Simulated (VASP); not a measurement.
# Cu (Fm-3m) in VASP: notebook

Cu is run at these levels: PBE, RPBE; tasks: relaxation of cell and atoms, single point.

All numbers are computed with VASP 6.6.1; they aren't measurements. Logs are shortened: lines on timing, memory, paths and dates and some standing lists are left out, and cuts for length are marked.

### Step 1. The cell of the first run

It takes space group Fm-3m (No. 225, cubic). The conventional cell has a = 3.615 Å, b = 3.615 Å, c = 3.615 Å, α = 90.00°, β = 90.00°, γ = 90.00°. Cu (site symmetry m-3m) has 12 Cu at 2.56 Å within 3.4 Å.

### Step 2. Relaxation of cell and atoms, PBE

The input, INCAR:

```
SYSTEM = Cu
PREC = Accurate ; ENCUT = 600
EDIFF = 1E-7 ; ISMEAR = 0
SIGMA = 0.1 ; LREAL = .False.
LASPH = .True. ; NELM = 120
ALGO = Normal ; ISIF = 3
LWAVE = .False. ; LCHARG = .False.
GGA = PE ; IBRION = 2
NSW = 80 ; EDIFFG = -0.01
GGA_COMPAT = .False. ; NELMIN = 4
```

The input, KPOINTS:

```
regular mesh
0
Gamma
  15 15 15
  0 0 0
```

The input, POSCAR:

```
Cu
1.0
    0.0000000000      1.8075000000      1.8075000000
    1.8075000000      0.0000000000      1.8075000000
    1.8075000000      1.8075000000      0.0000000000
Cu
1
Direct
    0.0000000000      0.0000000000      0.0000000000
```

Potentials or basis: VASP PAW PBE potentials, release 64 (Cu).

Command:

```sh
> cat potpaw_PBE.64/Cu/POTCAR > POTCAR
> mpirun -np 1 vasp_std > vasp.out
```

OUTCAR:

```text
SYSTEM = Cu
   PREC = Accurate
   ENCUT = 600
   EDIFF = 1E-7
   ISMEAR = 0
   LREAL = .False.
   LASPH = .True.
   NELM = 120
   ISIF = 3
   GGA = PE
   IBRION = 2
   NSW = 80
   EDIFFG = -0.01
   NELMIN = 4

 ion  position               nearest neighbor table
   1  0.000  0.000  0.000-

  LATTYP: Found a face centered cubic cell.
 ALAT       =     3.6150000000

  Lattice vectors:

 A1 = (   0.0000000000,   1.8075000000,   1.8075000000)
 A2 = (   1.8075000000,   0.0000000000,   1.8075000000)
 A3 = (   1.8075000000,   1.8075000000,   0.0000000000)

Analysis of symmetry for initial positions (statically):
=====================================================================
 Subroutine PRICEL returns:
 Original cell was already a primitive cell.

 Routine SETGRP: Setting up the symmetry group for a
 face centered cubic supercell.

 Subroutine GETGRP returns: Found 48 space group operations
 (whereof 48 operations were pure point group operations)
 out of a pool of 48 trial point group operations.

The static configuration has the point symmetry O_h .

Analysis of symmetry for dynamics (positions and initial velocities):
=====================================================================
 Subroutine PRICEL returns:
 Original cell was already a primitive cell.

 Routine SETGRP: Setting up the symmetry group for a
 face centered cubic supercell.

 Subroutine GETGRP returns: Found 48 space group operations
 (whereof 48 operations were pure point group operations)
 out of a pool of 48 trial point group operations.

The dynamic configuration has the point symmetry O_h .

 Subroutine INISYM returns: Found 48 space group operations
 (whereof 48 operations are pure point group operations),
 and found     1 'primitive' translations

----------------------------------------------------------------------------------------

                                     Primitive cell

  volume of cell :      11.8104

  direct lattice vectors                    reciprocal lattice vectors
     0.000000000  1.807500000  1.807500000    -0.276625173  0.276625173  0.276625173
     1.807500000  0.000000000  1.807500000     0.276625173 -0.276625173  0.276625173
     1.807500000  1.807500000  0.000000000     0.276625173  0.276625173 -0.276625173

  length of vectors
     2.556191014  2.556191014  2.556191014     0.479128854  0.479128854  0.479128854

  position of ions in fractional coordinates (direct lattice)
     0.000000000  0.000000000  0.000000000

  ion indices of the primitive-cell ions
   primitive index   ion index
                 1           1

----------------------------------------------------------------------------------------

 KPOINTS: regular mesh

Automatic generation of k-mesh.
 Grid dimensions read from file:
 generate k-points for:   15   15   15

 Generating k-lattice:

  Cartesian coordinates                     Fractional coordinates (reciprocal lattice)
    -0.018441678  0.018441678  0.018441678     0.066666667  0.000000000  0.000000000
     0.018441678 -0.018441678  0.018441678     0.000000000  0.066666667  0.000000000
     0.018441678  0.018441678 -0.018441678     0.000000000  0.000000000  0.066666667

  Length of vectors
     0.031941924  0.031941924  0.031941924

  Shift w.r.t. Gamma in fractional coordinates (k-lattice)
     0.000000000  0.000000000  0.000000000

 Subroutine IBZKPT returns following result:
 ===========================================

 Found    120 irreducible k-points:

 Following reciprocal coordinates:
            Coordinates               Weight
  0.000000  0.000000  0.000000      1.000000
  0.066667  0.000000  0.000000      8.000000
  0.133333  0.000000  0.000000      8.000000
  0.200000  0.000000  0.000000      8.000000
  0.266667  0.000000  0.000000      8.000000
  0.333333  0.000000  0.000000      8.000000
[... 16 lines left out ...]
  0.133333  0.133333  0.000000      6.000000
  0.200000  0.133333  0.000000     24.000000
 [... further k-points ...]
   k-points           NKPTS =    120   k-points in BZ     NKDIM =    120   number of bands    NBANDS=      9
   number of dos      NEDOS =    301   number of ions     NIONS =      1
   total plane-waves  NPLWV =   8000
   dimension x,y,z NGX =    20 NGY =   20 NGZ =   20
   dimension x,y,z NGXF=    40 NGYF=   40 NGZF=   40
   ions per type =               1
   NGX,Y,Z   is equivalent  to a cutoff of  13.01, 13.01, 13.01 a.u.
   NGXF,Y,Z  is equivalent  to a cutoff of  26.01, 26.01, 26.01 a.u.
 SYSTEM =  Cu
   PREC   = accura    normal or accurate (medium, high low for compatibility)
   ISTART =      0    job   : 0-new  1-cont  2-samecut
   ICHARG =      2    charge: 1-file 2-atom 10-const
   ISPIN  =      1    spin polarized calculation?
   LNONCOLLINEAR =      F non collinear calculations
   LSORBIT =      F    spin-orbit coupling
   LASPH  =      T    aspherical Exc in radial PAW
   ENCUT  =  600.0 eV  44.10 Ry    6.64 a.u.   5.11  5.11  5.11*2*pi/ulx,y,z
   NELM   =    120;   NELMIN=  4; NELMDL= -5     # of ELM steps
   EDIFF  = 0.1E-06   stopping-criterion for ELM
   LREAL  =      F    real-space projection
   EDIFFG = -.1E-01   stopping-criterion for IOM
   NSW    =     80    number of steps for IOM
   IBRION =      2    ionic relax: 0-MD 1-quasi-New 2-CG
   NFREE  =      1    steps in history (QN), initial steepest desc. (CG)
   ISIF   =      3    stress and relaxation
   ISYM   =      2    0-nonsym 1-usesym 2-fastsym
   POTIM  = 0.5000    time-step for ionic-motion
   TEBEG  =    0.0;   TEEND  =   0.0 temperature during run
   PSTRESS=    0.0 pullay stress
   NELECT =      11.0000    total number of electrons
   NUPDOWN=      -1.0000    fix difference up-down
   EMIN   =  10.00;   EMAX   =-10.00  energy-range for DOS
   EFERMI =   0.00;   METHOD = LEGACY
   ISMEAR =     0;   SIGMA  =   0.10  broadening in eV -4-tet -1-fermi 0-gaus
   EFERMI_NEDOS =   21; number of points for ismear=-14 and -15
   IALGO  =     38    algorithm
   IMIX   =      4    mixing-type and parameters
     AMIX     =   0.40;   BMIX     =  1.00
     AMIX_MAG =   1.60;   BMIX_MAG =  1.00
  volume/ion in A,a.u.               =      11.81        79.70
  Fermi-wavevector in a.u.,A,eV,Ry     =   1.598763  3.021224 34.777078  2.556043
  Thomas-Fermi vector in A             =   2.696162
   LORBIT       =      0    0 simple, 1 ext, 2 COOP (PROOUT), +10 PAW based schemes
   GGA     = PE    functional components
   LHFCALC =     F    Hartree Fock is set to
   AEXX    =    0.0000 exact exchange contribution
   IVDW    =     0    specifies the selected vdW correction
   LEPSILON=     F    determine dielectric tensor
   LRPA    =     F    only Hartree local field effects (RPA)
 conjugate gradient relaxation of ions
 non-spin polarized calculation
 Gauss-broadening in eV      SIGMA  =   0.10
  energy-cutoff  :      600.00
  volume of cell :       11.81
 maximum number of plane-waves:       411
   NGX = 11   NGY = 11   NGZ = 11

--------------------------------------- Ionic step        1  -------------------------------------------

 number of electron      11.0000001 magnetization

 Free energy of the ion-electron system (eV)
  ---------------------------------------------------
  ext. energy  EPLUGINS =         0.00000000
  ---------------------------------------------------
  free energy    TOTEN  =        -3.72583958 eV

  energy without entropy =       -3.72383975  energy(sigma->0) =       -3.72483967

------------------------ aborting loop because EDIFF is reached ----------------------------------------

  FORCE on cell =-STRESS in cart. coord.  units (eV):
  Direction    XX          YY          ZZ          XY          YZ          ZX
  --------------------------------------------------------------------------------------
  -------------------------------------------------------------------------------------
  Total        0.1599769      0.1599769      0.1599769      0.0000000      0.0000000     -0.0000000
  in kB       21.7021660     21.7021660     21.7021660      0.0000000      0.0000000     -0.0000000
  external PRESSURE =      21.7021660 kB  Pullay stress =       0.0000000 kB
[... 55 lines left out ...]
  energy  without entropy=       -3.7245035396  energy(sigma->0) =       -3.72560382

--------------------------------------- Ionic step        3  -------------------------------------------

 number of electron      10.9999996 magnetization

 Free energy of the ion-electron system (eV)
  ---------------------------------------------------
  ext. energy  EPLUGINS =         0.00000000
  ---------------------------------------------------
  free energy    TOTEN  =        -3.72702821 eV

  energy without entropy =       -3.72489602  energy(sigma->0) =       -3.72596212

 E-fermi :   7.5110     XC(G=0): -12.6400

 val. band max:        7.4781721720   @ k =  -0.4000   0.1333   0.0000
 cond. band min:       7.5234879335   @ k =  -0.4667   0.1333   0.0667
 fundamental gap:      0.0453157615
 Fermi energy:         7.5110436409

 k-point     1 :       0.0000    0.0000    0.0000
  band No.  band energies     occupation
      1      -1.8375      2.00000
      2       4.4086      2.00000
      3       4.4086      2.00000
      4       4.4086      2.00000
      5       5.2109      2.00000
      6       5.2109      2.00000
      7      29.8734      0.00000
      8      32.4006      0.00000
      9      32.4006      0.00000
[... 265 lines left out ...]
 k-point    24 :       0.2000    0.1333    0.0000
  band No.  band energies     occupation
      1      -0.4413      2.00000
      2       4.0567      2.00000
      3       4.6726      2.00000
      4       4.6997      2.00000
      5       4.9680      2.00000
      6       5.3469      2.00000
      7      24.8656      0.00000
      8      27.0999      0.00000
      9      28.1912      0.00000

 [... further k-points ...]
[... 5 lines left out ...]
  --------------------------------------------------------------------------------------
  -------------------------------------------------------------------------------------
  Total        0.0016460      0.0016460      0.0016460     -0.0000000     -0.0000000      0.0000000
  in kB        0.2199536      0.2199536      0.2199536     -0.0000000     -0.0000000      0.0000000
  external PRESSURE =       0.2199536 kB  Pullay stress =       0.0000000 kB
[... 16 lines left out ...]
  FREE ENERGIE OF THE ION-ELECTRON SYSTEM (eV)
  ---------------------------------------------------
  free  energy   TOTEN  =        -3.7270282101 eV

  energy  without entropy=       -3.7248960213  energy(sigma->0) =       -3.72596212

 reached required accuracy - stopping structural energy minimisation
```

Run time: 32 s. Hardware: 1 thread of Intel Xeon (Emerald Rapids), shared host; peak memory 0.14 GiB.

What came out:

* Free energy: -3.7270 eV
* Relaxed volume: 11.99 Å³/atom
* Relaxed cell: a = 2.569 Å, b = 2.569 Å, c = 2.569 Å, α = 60.00°, β = 60.00°, γ = 60.00°
* Space group after relaxing (to 0.1 Å): Fm-3m (No. 225)
* Energy gained by relaxing: 1.2 meV/atom
* Ionic steps: 3
* Pressure after relaxing: 0.0 GPa
* Band gap on the k mesh: zero (an odd number of electrons rules out a gap without spin polarisation)

Step by step:
```
step  energy change (eV)  largest force (eV/Å)  pressure (GPa)  volume (Å³)
   1              0.0000                0.0000            2.17        11.81
   2             -0.0009                0.0000           -1.07        12.09
   3             -0.0012                0.0000            0.02        11.99
```

Final structure:
```yaml
crystal:
  lattice:
    - [0.00000, 1.81659, 1.81659]
    - [1.81659, 0.00000, 1.81659]
    - [1.81659, 1.81659, 0.00000]
  atoms:
    - { symbol: Cu, position: [0.00000, 0.00000, 0.00000] }
```

Levels at points of the mesh, in eV from the Fermi level:
```
           k point  band 2  band 3  band 4  band 5  band 6  band 7  band 8  band 9
(0.00, 0.00, 0.00)   -3.10   -3.10   -3.10   -2.30   -2.30   22.36   24.89   24.89
```

### Step 3. Single point, RPBE

This run uses another cell than the first one, of 12.37 Å³/atom.

The input, INCAR:

```
  PREC = Accurate
  ENCUT = 600
  EDIFF = 1E-6
  ISMEAR = 0
  SIGMA = 0.1
  LREAL = F
  LASPH = T
  NELM = 120
  ALGO = Normal
  ISIF = 2
  LWAVE = F
  LCHARG = F
  GGA = RP
  NBANDS = 12
  GGA_COMPAT = F
```

The input, KPOINTS:

```
Automatic mesh
0
Gamma
  15 15 15
```

The input, POSCAR:

```
Cu
1.0
    0.0000000000      1.8357274328      1.8357274328
    1.8357274328      0.0000000000      1.8357274328
    1.8357274328      1.8357274328      0.0000000000
Cu
1
Direct
    0.0000000000      0.0000000000      0.0000000000
```

Potentials or basis: VASP PAW PBE potentials, release 64 (Cu).

Command:

```sh
> cat potpaw_PBE.64/Cu/POTCAR > POTCAR
> mpirun -np 1 vasp_std > vasp.out
```

Run time: 9.5 s. Hardware: 1 thread of Intel Xeon (Emerald Rapids), shared host; peak memory 0.15 GiB.

Results (log left out):

* Free energy: -3.2540 eV
* Pressure: 0.7 GPa
* Band gap on the k mesh: zero (an odd number of electrons rules out a gap without spin polarisation)

Levels at points of the mesh, in eV from the Fermi level:
| k point | band 3 | band 4 | band 5 | band 6 | band 7 | band 8 | band 9 | band 10 |
| --- | --- | --- | --- | --- | --- | --- | --- | --- |
| (0.00, 0.00, 0.00) | -3.01 | -3.01 | -2.24 | -2.24 | 22.05 | 24.44 | 24.44 | 24.44 |

Caveat: the PAW data sets were made with another functional, which shifts forces and pressure a little.

The gap in the log of VASP goes by the Fermi energy; the results here count the filled bands.